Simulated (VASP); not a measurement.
# InSb3 in VASP: notebook, part 2 of 2

VASP 6.6.1. The steps go on from the part before.

## (3) Single point, PBEsol

This run uses another cell than the first one, of 27.76 Å³/atom.

Input file INCAR:

```
PREC     = Accurate       # precision mode
ENCUT    = 500            # plane-wave cutoff, eV
EDIFF    = 1E-6           # SCF threshold, eV
ISMEAR   = 0              # smearing method
SIGMA    = 0.02           # smearing width, eV
LREAL    = False          # projectors in reciprocal space
LASPH    = True           # aspherical terms in the spheres
NELM     = 120            # most SCF steps
ALGO     = Normal         # electronic algorithm
ISIF     = 2              # what is computed and relaxed
LWAVE    = False          # write WAVECAR
LCHARG   = True           # write CHGCAR
GGA      = PS             # functional
LELF     = True           # ELF
LVHAR    = True         
NBANDS   = 22             # bands
GGA_COMPAT= False
```

Input file KPOINTS:

```
Automatic mesh
0
Gamma
  8 8 8
```

Input file POSCAR:

```
InSb3
1.0
    4.8063670000      0.0000000000      0.0000000000
    0.0000000000      4.8063670000      0.0000000000
    0.0000000000      0.0000000000      4.8063670000
Sb In
3 1
Direct
    0.5000000000      0.5000000000      0.0000000000
    0.0000000000      0.5000000000      0.5000000000
    0.5000000000      0.0000000000      0.5000000000
    0.0000000000      0.0000000000      0.0000000000
```

Potentials or basis: VASP PAW PBE potentials, release 64 (Sb, In_d).

Command:

```console
cat potpaw_PBE.64/Sb/POTCAR potpaw_PBE.64/In_d/POTCAR > POTCAR
mpirun -np 1 vasp_std > vasp.out
```

OUTCAR:

```text
PREC = Accurate
   ENCUT = 500
   EDIFF = 1E-6
   ISMEAR = 0
   LREAL = False
   LASPH = True
   NELM = 120
   ISIF = 2
   GGA = PS

 ion  position               nearest neighbor table
   1  0.500  0.500  0.000-   2 3.40   3 3.40   4 3.40   2 3.40   3 3.40   3 3.40   4 3.40   3 3.40
                             2 3.40   4 3.40   2 3.40   4 3.40
   2  0.000  0.500  0.500-   1 3.40   3 3.40   4 3.40   1 3.40   4 3.40   3 3.40   4 3.40   4 3.40
                             1 3.40   3 3.40   1 3.40   3 3.40
   3  0.500  0.000  0.500-   1 3.40   2 3.40   4 3.40   1 3.40   4 3.40   1 3.40   2 3.40   1 3.40
                             2 3.40   4 3.40   4 3.40   2 3.40
   4  0.000  0.000  0.000-   1 3.40   2 3.40   3 3.40   2 3.40   3 3.40   1 3.40   2 3.40   2 3.40
                             1 3.40   3 3.40   3 3.40   1 3.40

  LATTYP: Found a simple cubic cell.
 ALAT       =     4.8063670000

  Lattice vectors:

 A1 = (   4.8063670000,   0.0000000000,   0.0000000000)
 A2 = (   0.0000000000,   4.8063670000,   0.0000000000)
 A3 = (   0.0000000000,   0.0000000000,   4.8063670000)

Analysis of symmetry for initial positions (statically):
=====================================================================
 Subroutine PRICEL returns:
 Original cell was already a primitive cell.

 Routine SETGRP: Setting up the symmetry group for a
 simple cubic supercell.

 Subroutine GETGRP returns: Found 48 space group operations
 (whereof 48 operations were pure point group operations)
 out of a pool of 48 trial point group operations.

The static configuration has the point symmetry O_h .

Analysis of symmetry for dynamics (positions and initial velocities):
=====================================================================
 Subroutine PRICEL returns:
 Original cell was already a primitive cell.

 Routine SETGRP: Setting up the symmetry group for a
 simple cubic supercell.

 Subroutine GETGRP returns: Found 48 space group operations
 (whereof 48 operations were pure point group operations)
 out of a pool of 48 trial point group operations.

The dynamic configuration has the point symmetry O_h .

 Subroutine INISYM returns: Found 48 space group operations
 (whereof 48 operations are pure point group operations),
 and found     1 'primitive' translations

----------------------------------------------------------------------------------------

                                     Primitive cell

  volume of cell :     111.0327

  direct lattice vectors                    reciprocal lattice vectors
     4.806367000  0.000000000  0.000000000     0.208057354  0.000000000  0.000000000
     0.000000000  4.806367000  0.000000000     0.000000000  0.208057354  0.000000000
     0.000000000  0.000000000  4.806367000     0.000000000  0.000000000  0.208057354

  length of vectors
     4.806367000  4.806367000  4.806367000     0.208057354  0.208057354  0.208057354

  position of ions in fractional coordinates (direct lattice)
     0.500000000  0.500000000  0.000000000
     0.000000000  0.500000000  0.500000000
     0.500000000  0.000000000  0.500000000
     0.000000000  0.000000000  0.000000000

  ion indices of the primitive-cell ions
   primitive index   ion index
                 1           1
                 2           2
                 3           3
[... 27 lines left out ...]

 Following reciprocal coordinates:
            Coordinates               Weight
  0.000000  0.000000  0.000000      1.000000
  0.125000  0.000000  0.000000      6.000000
  0.250000  0.000000  0.000000      6.000000
  0.375000  0.000000  0.000000      6.000000
  0.500000  0.000000  0.000000      3.000000
  0.125000  0.125000  0.000000     12.000000
[... 16 lines left out ...]
  0.375000  0.375000  0.125000     24.000000
  0.500000  0.375000  0.125000     24.000000
 [... further k-points ...]
   k-points           NKPTS =     35   k-points in BZ     NKDIM =     35   number of bands    NBANDS=     22
   number of dos      NEDOS =    301   number of ions     NIONS =      4
   total plane-waves  NPLWV =  46656
   dimension x,y,z NGX =    36 NGY =   36 NGZ =   36
   dimension x,y,z NGXF=    72 NGYF=   72 NGZF=   72
   ions per type =               3   1
   NGX,Y,Z   is equivalent  to a cutoff of  12.45, 12.45, 12.45 a.u.
   NGXF,Y,Z  is equivalent  to a cutoff of  24.90, 24.90, 24.90 a.u.
 SYSTEM =  unknown system
   PREC   = accura    normal or accurate (medium, high low for compatibility)
   ISTART =      0    job   : 0-new  1-cont  2-samecut
   ICHARG =      2    charge: 1-file 2-atom 10-const
   ISPIN  =      1    spin polarized calculation?
   LNONCOLLINEAR =      F non collinear calculations
   LSORBIT =      F    spin-orbit coupling
   LASPH  =      T    aspherical Exc in radial PAW
   ENCUT  =  500.0 eV  36.75 Ry    6.06 a.u.   8.76  8.76  8.76*2*pi/ulx,y,z
   NELM   =    120;   NELMIN=  2; NELMDL= -5     # of ELM steps
   EDIFF  = 0.1E-05   stopping-criterion for ELM
   LREAL  =      F    real-space projection
   EDIFFG = 0.1E-04   stopping-criterion for IOM
   NSW    =      0    number of steps for IOM
   IBRION =     -1    ionic relax: 0-MD 1-quasi-New 2-CG
   NFREE  =      0    steps in history (QN), initial steepest desc. (CG)
   ISIF   =      2    stress and relaxation
   ISYM   =      2    0-nonsym 1-usesym 2-fastsym
   POTIM  = 0.5000    time-step for ionic-motion
   TEBEG  =    0.0;   TEEND  =   0.0 temperature during run
   PSTRESS=    0.0 pullay stress
   NELECT =      28.0000    total number of electrons
   NUPDOWN=      -1.0000    fix difference up-down
   EMIN   =  10.00;   EMAX   =-10.00  energy-range for DOS
   EFERMI =   0.00;   METHOD = LEGACY
   ISMEAR =     0;   SIGMA  =   0.02  broadening in eV -4-tet -1-fermi 0-gaus
   EFERMI_NEDOS =   21; number of points for ismear=-14 and -15
   IALGO  =     38    algorithm
   IMIX   =      4    mixing-type and parameters
     AMIX     =   0.40;   BMIX     =  1.00
     AMIX_MAG =   1.60;   BMIX_MAG =  1.00
  volume/ion in A,a.u.               =      27.76       187.32
  Fermi-wavevector in a.u.,A,eV,Ry     =   1.034294  1.954532 14.555018  1.069764
  Thomas-Fermi vector in A             =   2.168582
   LORBIT       =      0    0 simple, 1 ext, 2 COOP (PROOUT), +10 PAW based schemes
   GGA     = PS    functional components
   LHFCALC =     F    Hartree Fock is set to
   AEXX    =    0.0000 exact exchange contribution
   IVDW    =     0    specifies the selected vdW correction
   LEPSILON=     F    determine dielectric tensor
   LRPA    =     F    only Hartree local field effects (RPA)
 non-spin polarized calculation
 Gauss-broadening in eV      SIGMA  =   0.02
  energy-cutoff  :      500.00
  volume of cell :      111.03
 maximum number of plane-waves:      2872
 NGX is ok and might be reduce to    36

 number of electron      28.0000010 magnetization

 Free energy of the ion-electron system (eV)
  ---------------------------------------------------
  ext. energy  EPLUGINS =         0.00000000
  ---------------------------------------------------
  free energy    TOTEN  =       -16.01040584 eV

  energy without entropy =      -16.00948556  energy(sigma->0) =      -16.00994570

 E-fermi :   7.6652     XC(G=0): -10.1782

 val. band max:        7.6268957050   @ k =   0.3750   0.1250   0.0000
 cond. band min:       7.6707046400   @ k =   0.5000   0.2500   0.1250
 fundamental gap:      0.0438089350
 Fermi energy:         7.6652060179

 k-point     1 :       0.0000    0.0000    0.0000
  band No.  band energies     occupation
      1      -6.7302      2.00000
      2      -6.7302      2.00000
      3      -6.7139      2.00000
      4      -6.7139      2.00000
      5      -6.7139      2.00000
      6      -4.4978      2.00000
[... 589 lines left out ...]
     21      12.7389      0.00000
     22      15.1936      0.00000

 [... further k-points ...]

------------------------ aborting loop because EDIFF is reached ----------------------------------------

  FORCE on cell =-STRESS in cart. coord.  units (eV):
  Direction    XX          YY          ZZ          XY          YZ          ZX
  --------------------------------------------------------------------------------------
  -------------------------------------------------------------------------------------
  Total       -1.7524996     -1.7524996     -1.7524996     -0.0000000      0.0000000     -0.0000000
  in kB      -25.2881889    -25.2881889    -25.2881889     -0.0000000      0.0000000     -0.0000000
  external PRESSURE =     -25.2881889 kB  Pullay stress =       0.0000000 kB

 VOLUME and BASIS-vectors are now :
 -----------------------------------------------------------------------------
  energy-cutoff  :      500.00
  volume of cell :      111.03
      direct lattice vectors                 reciprocal lattice vectors
     4.806367000  0.000000000  0.000000000     0.208057354  0.000000000  0.000000000
     0.000000000  4.806367000  0.000000000     0.000000000  0.208057354  0.000000000
     0.000000000  0.000000000  4.806367000     0.000000000  0.000000000  0.208057354

 POSITION                                       TOTAL-FORCE (eV/Angst)
 -----------------------------------------------------------------------------------
      2.40318      2.40318      0.00000         0.000000      0.000000      0.000000
      0.00000      2.40318      2.40318         0.000000      0.000000      0.000000
      2.40318      0.00000      2.40318         0.000000      0.000000      0.000000
      0.00000      0.00000      0.00000         0.000000      0.000000      0.000000
 -----------------------------------------------------------------------------------
    total drift:                               -0.000000     -0.000000     -0.000000

  FREE ENERGIE OF THE ION-ELECTRON SYSTEM (eV)
  ---------------------------------------------------
  free  energy   TOTEN  =       -16.0104058402 eV

  energy  without entropy=      -16.0094855621  energy(sigma->0) =      -16.00994570
```

It took 65 s on 1 thread of Intel Xeon (Emerald Rapids), shared host; peak memory 0.24 GiB.

What came out:

- Free energy: -16.0104 eV
- Pressure: -2.5 GPa
- Band gap on the k mesh: zero (bands 14 and 15 overlap by 4.60 eV)

Caveat: the PAW data sets were made with another functional, which shifts forces and pressure a little; spin-orbit coupling is left out, which moves the levels of the heavy elements.

## (4) Single point, PBEsol

This run uses another cell than the first one, of 27.76 Å³/atom.

Input file INCAR:

```
SYSTEM = InSb3
ALGO = Normal
EDIFF = 1E-6
ENCUT = 500
GGA = PS
GGA_COMPAT = .FALSE.
ISIF = 2
ISMEAR = 0
LASPH = .TRUE.
LCHARG = .FALSE.
LREAL = .FALSE.
LWAVE = .FALSE.
NBANDS = 22
NELM = 120
PREC = Accurate
SIGMA = 0.02
```

Input file KPOINTS:

```
k-points
0
G
  8 8 8
  0 0 0
```

POSCAR, as its differences from that of step 3:

```diff
@@ -8,3 +8,3 @@
 Direct
-    0.5000000000      0.5000000000      0.0000000000
+    0.5000000000      0.5000000000      0.0208057354
     0.0000000000      0.5000000000      0.5000000000
```

Command:

```console
cat potpaw_PBE.64/Sb/POTCAR potpaw_PBE.64/In_d/POTCAR > POTCAR
mpirun -np 1 vasp_std > vasp.out
```

Wall time 1.7 min (1 thread of Intel Xeon (Emerald Rapids), shared host); peak memory 0.31 GiB.

The run converged. Its results:

```yaml
Free_energy: -16.0119 eV
Pressure: -2.4 GPa
Largest_force: 0.071 eV/Å
Band_gap_on_the_k_mesh: zero (bands 14 and 15 overlap by 4.55 eV)
```

Forces in eV/Å, atoms in the order of the input:
```
Sb   0.000  0.000  0.025
Sb   0.000  0.000  0.023
Sb   0.000  0.000  0.023
In   0.000  0.000 -0.071
```

Stress tensor (GPa, compression positive):
```
-2.40  0.00  0.00
 0.00 -2.40  0.00
 0.00  0.00 -2.54
```

Levels at points of the mesh, in eV from the Fermi level:
| k point | band 10 | band 11 | band 12 | band 13 | band 14 | band 15 | band 16 | band 17 | band 18 | band 19 |
| --- | --- | --- | --- | --- | --- | --- | --- | --- | --- | --- |
| (0.00, 0.00, 0.00) | -4.29 | -4.29 | -3.58 | 0.45 | 0.45 | 0.45 | 1.72 | 1.73 | 1.73 | 4.71 |
| (0.50, 0.00, 0.00) | -2.91 | -2.89 | -2.12 | -2.09 | -1.08 | -0.87 | 2.00 | 2.18 | 2.19 | 2.43 |
| (0.00, 0.00, 0.50) | -2.93 | -2.93 | -2.05 | -2.05 | -1.10 | -0.86 | 1.99 | 2.16 | 2.16 | 2.44 |
| (0.50, 0.50, 0.00) | -2.50 | -1.67 | -1.67 | -1.30 | -1.06 | -1.06 | -0.45 | 1.05 | 3.26 | 3.48 |
| (0.00, 0.50, 0.50) | -2.50 | -1.63 | -1.62 | -1.50 | -1.10 | -0.94 | -0.46 | 1.05 | 3.27 | 3.48 |
| (0.50, 0.50, 0.50) | -4.97 | -4.97 | -4.97 | -4.79 | 3.49 | 3.52 | 3.58 | 3.59 | 3.59 | 6.35 |

Caveat: the PAW data sets were made with another functional, which shifts forces and pressure a little; spin-orbit coupling is left out, which moves the levels of the heavy elements.

## (5) The runs side by side

| cell | gap on the mesh (eV) | pressure (GPa) |
| --- | --- | --- |
| a = 4.758 Å, 4 atoms, atomic positions A | none | -1.0 |
| a = 4.806 Å, 4 atoms, atomic positions A | none | -2.5 |
| a = 4.806 Å, 4 atoms, atomic positions B | none | -2.4 |

Alike in all rows: task single point; level PBEsol; potentials or basis VASP PAW PBE potentials, release 64 (Sb, In_d); no spin polarisation; k mesh 8 × 8 × 8; cutoff (eV) 500; smearing gaussian 0.02 eV.

Caveats: the PAW data sets were made with another functional, which shifts forces and pressure a little; spin-orbit coupling is left out, which moves the levels of the heavy elements.

Total energies depend on the potentials used, so only differences within one code and one set of settings carry meaning.

The gap in the log of VASP goes by the Fermi energy; the results here count the filled bands.